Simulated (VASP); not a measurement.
**KZrO3: single point with LDA**

The system is KZrO3.

```
K Zr O
1.0
     4.23829    0.00000    0.00000
     0.00000    4.23829    0.00000
     0.00000    0.00000    4.23829
K Zr O
1 1 3
Direct
  0.00000 0.00000 0.00000
  0.50000 0.50000 0.50000
  0.50000 0.50000 0.00000
  0.50000 0.00000 0.50000
  0.00000 0.50000 0.50000
```

| Item | Value |
| --- | --- |
| Program | VASP 6.6.1 |
| Task | single point |
| Functional | LDA |
| Potentials or basis | VASP PAW LDA potentials, release 64 (K_sv, Zr_sv, O) |
| Cutoff | 600 eV |
| k mesh | 6 × 6 × 6 |
| Occupations | fermi-dirac, width 0.2 eV |
| Spin | no spin polarisation |
| Dipole correction | no |
| Further INCAR settings | ALGO = Normal; EDIFF = 1e-06; NBANDS = 28 |

```
Pressure               : -9.4 GPa
Band gap on the k mesh : zero (an odd number of electrons rules out a gap without spin polarisation)
```

Levels at points of the mesh, in eV from the Fermi level:
| k point | band 17 | band 18 | band 19 | band 20 | band 21 | band 22 | band 23 | band 24 |
| --- | --- | --- | --- | --- | --- | --- | --- | --- |
| (0.00, 0.00, 0.00) | -0.64 | -0.25 | -0.25 | -0.25 | 3.72 | 3.72 | 3.72 | 5.68 |
| (0.50, 0.00, 0.00) | -1.38 | -0.97 | -0.38 | -0.38 | 3.89 | 5.68 | 5.68 | 7.28 |
| (0.50, 0.50, 0.00) | -0.99 | -0.99 | -0.78 | 0.16 | 5.70 | 5.70 | 6.81 | 7.90 |
| (0.50, 0.50, 0.50) | -2.80 | 0.19 | 0.19 | 0.19 | 6.89 | 6.89 | 6.89 | 8.59 |

It took 65 s on 1 thread of Intel Xeon 8481C (shared host), peak memory 0.2 GiB.

Caveat: the cell stands under tension; an odd number of electrons without spin polarisation forces a metal; a magnetic or distorted state may lie lower.
